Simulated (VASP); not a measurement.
Cl, 1 atom in the cell. Symmetry: Fm-3m, No. 225, cubic system. Conventional cell: a = 4.439 Å, b = 4.439 Å, c = 4.439 Å, α = 90.00°, β = 90.00°, γ = 90.00°. Cl (site symmetry m-3m) has 12 Cl at 3.14 Å within 4.1 Å. 

- Program: VASP 6.6.1
- Task: single point
- Functional: PBE
- Potentials or basis: VASP PAW PBE potentials, release 64 (Cl)
- Cutoff: 500 eV
- k mesh: 15 × 15 × 15
- Occupations: fermi-dirac, width 0.05 eV
- Spin: no spin polarisation
- Dipole correction: no
- Further INCAR settings: ALGO = Normal; EDIFF = 1e-06; NBANDS = 10

Potentials or basis: VASP PAW PBE potentials, release 64 (Cl).

Command:

```sh
$ cat potpaw_PBE.64/Cl/POTCAR > POTCAR
$ mpirun -np 1 vasp_std > vasp.out
```

Hardware: 1 thread of Intel Xeon 8481C, with other jobs on the host.

Problem. Estimate the wall time of this run.

Solution. Run time: 7.3 s on 1 thread of Intel Xeon 8481C, with other jobs on the host, peak memory 0.14 GiB. Counts: scf iterations 9, k points 120.
